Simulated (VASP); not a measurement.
# WSe2 (Amm2) in VASP: a series of runs, part 2 of 2

VASP 6.6.1. The steps go on from the part before.

### Step 3. Single point, PBE+D3(BJ)

Contents of INCAR:

```
  PREC = Accurate
  ENCUT = 520
  EDIFF = 1E-6
  ISMEAR = 0
  SIGMA = 0.05
  LREAL = False
  LASPH = True
  NELM = 80
  ALGO = Normal
  ISIF = 2
  LWAVE = False
  LCHARG = False
  GGA = PE
  IVDW = 12
  NBANDS = 20
```

Contents of KPOINTS:

```
Automatic mesh
0
Gamma
  9 9 4
```

Contents of POSCAR:

```
WSe2
1.0
    2.7489374886      0.0000000000      0.0000000000
   -1.3744687443      3.2325551193      0.0000000000
    0.0000000000      0.0000000000      7.1688500340
W Se
1 2
Direct
    0.0000000000      0.0000000000      0.0000000000
    0.3333333333      0.6666666667      0.2405528385
    0.3333333333      0.6666666667      0.7594471615
```

Potentials or basis: VASP PAW PBE potentials, release 64 (W_sv, Se).

The run is started by

```console
$ cat potpaw_PBE.64/W_sv/POTCAR potpaw_PBE.64/Se/POTCAR > POTCAR
$ mpirun -np 1 vasp_std > vasp.out
```

OUTCAR:

```text
PREC = Accurate
   ENCUT = 520
   EDIFF = 1E-6
   ISMEAR = 0
   LREAL = False
   LASPH = True
   NELM = 80
   ISIF = 2
   GGA = PE
   IVDW = 12
 IVDW          = 12

 ion  position               nearest neighbor table
   1  0.000  0.000  0.000-   2 2.45   3 2.45   2 2.45   3 2.45   2 2.76   3 2.76
   2  0.333  0.667  0.241-   1 2.45   1 2.45   1 2.76
   3  0.333  0.667  0.759-   1 2.45   1 2.45   1 2.76

  LATTYP: Found a base centered orthorhombic cell.
 ALAT       =     2.7489374886
 B/A-ratio  =     2.3518578598
 C/A-ratio  =     2.6078621517

  Lattice vectors:

 A1 = (   1.3744687443,  -3.2325551193,   0.0000000000)
 A2 = (   1.3744687443,   3.2325551193,   0.0000000000)
 A3 = (   0.0000000000,   0.0000000000,   7.1688500340)

Analysis of symmetry for initial positions (statically):
=====================================================================
 Subroutine PRICEL returns:
 Original cell was already a primitive cell.

 Routine SETGRP: Setting up the symmetry group for a
 base centered orthorhombic supercell.

 Subroutine GETGRP returns: Found  4 space group operations
 (whereof  4 operations were pure point group operations)
 out of a pool of  8 trial point group operations.

The static configuration has the point symmetry C_2v.

Analysis of symmetry for dynamics (positions and initial velocities):
=====================================================================
 Subroutine PRICEL returns:
 Original cell was already a primitive cell.

 Routine SETGRP: Setting up the symmetry group for a
 base centered orthorhombic supercell.

 Subroutine GETGRP returns: Found  4 space group operations
 (whereof  4 operations were pure point group operations)
 out of a pool of  8 trial point group operations.

The dynamic configuration has the point symmetry C_2v.

 Subroutine INISYM returns: Found  4 space group operations
 (whereof  4 operations are pure point group operations),
 and found     1 'primitive' translations

[... 113 lines left out ...]
   IALGO  =     38    algorithm
   IMIX   =      4    mixing-type and parameters
     AMIX     =   0.40;   BMIX     =  1.00
     AMIX_MAG =   1.60;   BMIX_MAG =  1.00
  volume/ion in A,a.u.               =      21.23       143.30
  Fermi-wavevector in a.u.,A,eV,Ry     =   1.214356  2.294799 20.063958  1.474659
  Thomas-Fermi vector in A             =   2.349778
   LORBIT       =      0    0 simple, 1 ext, 2 COOP (PROOUT), +10 PAW based schemes
   GGA     = PE    functional components
   LHFCALC =     F    Hartree Fock is set to
   AEXX    =    0.0000 exact exchange contribution
   IVDW    =    12    specifies the selected vdW correction
   LEPSILON=     F    determine dielectric tensor
   LRPA    =     F    only Hartree local field effects (RPA)
 non-spin polarized calculation
 Gauss-broadening in eV      SIGMA  =   0.05
  energy-cutoff  :      520.00
  volume of cell :       63.70
 maximum number of plane-waves:      1736
   NGX = 11   NGY = 13   NGZ = 27

 number of electron      25.9999995 magnetization

 Free energy of the ion-electron system (eV)
  ---------------------------------------------------
  ext. energy  EPLUGINS =         0.00000000
  ---------------------------------------------------
  free energy    TOTEN  =       -19.58618000 eV

  energy without entropy =      -19.58530022  energy(sigma->0) =      -19.58574011

 E-fermi :   6.6515     XC(G=0): -10.2907

 val. band max:        6.6300203935   @ k =   0.1111   0.2222   0.0000
 cond. band min:       6.6566861023   @ k =   0.0000   0.2222   0.2500
 fundamental gap:      0.0266657088
 Fermi energy:         6.6514683512

 k-point     1 :       0.0000    0.0000    0.0000
  band No.  band energies     occupation
      1     -68.1873      2.00000
      2     -32.6365      2.00000
      3     -32.5587      2.00000
      4     -31.7839      2.00000
      5      -9.8299      2.00000
      6      -8.6697      2.00000
[... 541 lines left out ...]
     19      11.9274      0.00000
     20      14.9500      0.00000

 [... further k-points ...]

------------------------ aborting loop because EDIFF is reached ----------------------------------------

 Edisp (eV)   -1.32873

 E8    (eV) :    -0.5932

  FORCE on cell =-STRESS in cart. coord.  units (eV):
  Direction    XX          YY          ZZ          XY          YZ          ZX
  --------------------------------------------------------------------------------------
  -------------------------------------------------------------------------------------
  Total      18.82115    -5.24242     0.26947     0.00000     0.00000     0.00000
  in kB     473.36526  -131.85058     6.77742     0.00000     0.00000     0.00000
  external pressure =      116.10 kB  Pullay stress =        0.00 kB

 VOLUME and BASIS-vectors are now :
 -----------------------------------------------------------------------------
  energy-cutoff  :      520.00
  volume of cell :       63.70
      direct lattice vectors                 reciprocal lattice vectors
     2.748937489  0.000000000  0.000000000     0.363776915  0.154676404  0.000000000
    -1.374468744  3.232555119  0.000000000     0.000000000  0.309352807  0.000000000
     0.000000000  0.000000000  7.168850034     0.000000000  0.000000000  0.139492387

 POSITION                                       TOTAL-FORCE (eV/Angst)
 -----------------------------------------------------------------------------------
      0.00000      0.00000      0.00000         0.000000      1.376152      0.000000
     -0.00000      2.15504      1.72449         0.000000     -0.688076      0.244020
     -0.00000      2.15504      5.44436         0.000000     -0.688076     -0.244020
 -----------------------------------------------------------------------------------
    total drift:                                0.000001     -0.000142     -0.000000

  FREE ENERGIE OF THE ION-ELECTRON SYSTEM (eV)
  ---------------------------------------------------
  free  energy   TOTEN  =       -20.9149087223 eV

  energy  without entropy=      -20.9140289396  energy(sigma->0) =      -20.91446883
```

stdout:

```text
POSCAR found type information on POSCAR W Se
 POSCAR found :  2 types and       3 ions
 scaLAPACK will be used
 LDA part: xc-table for (Slater+PW92), standard interpolation
 POSCAR, INCAR and KPOINTS ok, starting setup
 FFT: planning ... GRIDC
 FFT: planning ... GRID_SOFT
 FFT: planning ... GRID
 WAVECAR not read
 entering main loop
```

It took 53 s on 1 thread of AMD EPYC 7R13 (Zen 3), shared host; peak memory 0.22 GiB.

Results:

| Quantity | Value |
| --- | --- |
| Free energy | -20.9149 eV |
| Pressure | 11.6 GPa |
| Largest force | 1.376 eV/Å |
| Band gap on the k mesh | zero (bands 13 and 14 overlap by 0.90 eV) |
| Dispersion energy per atom | -0.443 eV |

Forces on the atoms (eV/Å):
```
W    0.000  1.376  0.000
Se   0.000 -0.688  0.244
Se   0.000 -0.688 -0.244
```

Levels at points of the mesh, in eV from the Fermi level:
| k point | band 11 | band 12 | band 13 | band 14 | band 15 | band 16 |
| --- | --- | --- | --- | --- | --- | --- |
| (0.00, 0.00, 0.00) | -2.66 | -0.60 | -0.36 | 0.45 | 0.49 | 2.64 |
| (0.00, 0.00, 0.50) | -2.17 | -0.59 | -0.37 | 0.33 | 0.76 | 3.48 |

Caveat: the cell differs from its parent crystal (strain +e along x and -e along y -0.1500, strain +e along z and -e/2 along x and y +0.0233); the stress differs along the axes, from -13 to 47 GPa; spin-orbit coupling is left out, which moves the levels of the heavy elements; forces of over 1 eV/Å act on the atoms, so gaps and moduli don't describe the material at rest.

The gap in the log of VASP goes by the Fermi energy; the results here count the filled bands.